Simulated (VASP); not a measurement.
MgO: relaxation of cell and atoms with PBE

Crystal: MgO.

```
Mg O
1.0
     3.16322    0.00000    0.00000
    -1.58161    2.73943    0.00000
     0.00000    0.00000    5.13773
Mg O
2 2
Direct
  0.33333 0.66667 0.49861
  0.66667 0.33333 0.99861
  0.33333 0.66667 0.87639
  0.66667 0.33333 0.37639
```

```json
{
 "Program": "VASP 6.6.1",
 "Task": "relaxation of cell and atoms",
 "Functional": "PBE",
 "Potentials or basis": "VASP PAW PBE potentials, release 64 (Mg, O)",
 "Cutoff": "600 eV",
 "k mesh": "6 × 6 × 4",
 "Occupations": "gaussian, width 0.1 eV",
 "Spin": "no spin polarisation",
 "Dipole correction": "no",
 "Further INCAR settings": "ALGO = Normal; EDIFF = 1e-07; IBRION = 2; EDIFFG = -0.05; NSW = 80; ISIF = 3"
}
```

* Relaxed volume: 12.13 Å³/atom
* Relaxed cell: a = 3.311 Å, b = 3.311 Å, c = 5.111 Å, α = 90.00°, β = 90.00°, γ = 120.00°
* Space group after relaxing (to 0.1 Å): P6_3mc (No. 186)
* Energy gained by relaxing: 43.8 meV/atom
* Ionic steps: 10
* Pressure after relaxing: 0.0 GPa
* Band gap on the k mesh: 3.42 eV

The path:
| step | energy change (eV) | largest force (eV/Å) | pressure (GPa) | volume (Å³) |
| --- | --- | --- | --- | --- |
| 1 | 0.0000 | 0.0831 | 12.62 | 44.52 |
| 2 | -0.1420 | 0.1331 | -3.71 | 50.41 |
| 3 | -0.1605 | 0.1304 | -0.15 | 48.78 |
| 4 | -0.1605 | 0.1307 | -0.36 | 48.86 |
| 5 | -0.1653 | 0.0953 | -0.35 | 48.84 |
| 6 | -0.1735 | 0.0079 | -0.35 | 48.75 |
| 7 | -0.1746 | 0.0234 | -0.38 | 48.70 |
| 8 | -0.1747 | 0.0325 | -0.39 | 48.69 |
| 9 | -0.1745 | 0.0445 | 0.51 | 48.30 |
| 10 | -0.1751 | 0.0012 | 0.01 | 48.51 |

Final structure:
```
CELL_PARAMETERS angstrom
3.31066 0.00000 0.00000
-1.65533 2.86711 0.00000
0.00000 0.00000 5.11093
ATOMIC_POSITIONS crystal
Mg 0.33333 0.66667 0.49144
Mg 0.66667 0.33333 0.99144
O 0.33333 0.66667 0.88356
O 0.66667 0.33333 0.38356
```

Levels at points of the mesh, in eV from the valence-band top:
| k point | band 6 | band 7 | band 8 | band 9 | band 10 | band 11 |
| --- | --- | --- | --- | --- | --- | --- |
| (0.00, 0.00, 0.00) | -0.31 | -0.31 | 0.00 | 3.42 | 8.38 | 10.06 |
| (0.50, 0.00, 0.00) | -1.13 | -0.75 | -0.42 | 7.79 | 7.95 | 9.12 |
| (0.00, 0.00, 0.50) | -0.46 | -0.46 | -0.46 | 5.86 | 5.86 | 12.92 |
| (0.50, 0.00, 0.50) | -0.80 | -0.66 | -0.66 | 7.33 | 7.33 | 10.67 |

It took 98 s on 1 thread of Intel(R) Xeon(R) Platinum 8259CL CPU @ 2.50GHz (Skylake/Cascade Lake) (shared host), peak memory 0.2 GiB.

PBE usually gives volumes a little too large and moduli too small. Zero-point motion and thermal expansion aren't in these numbers.
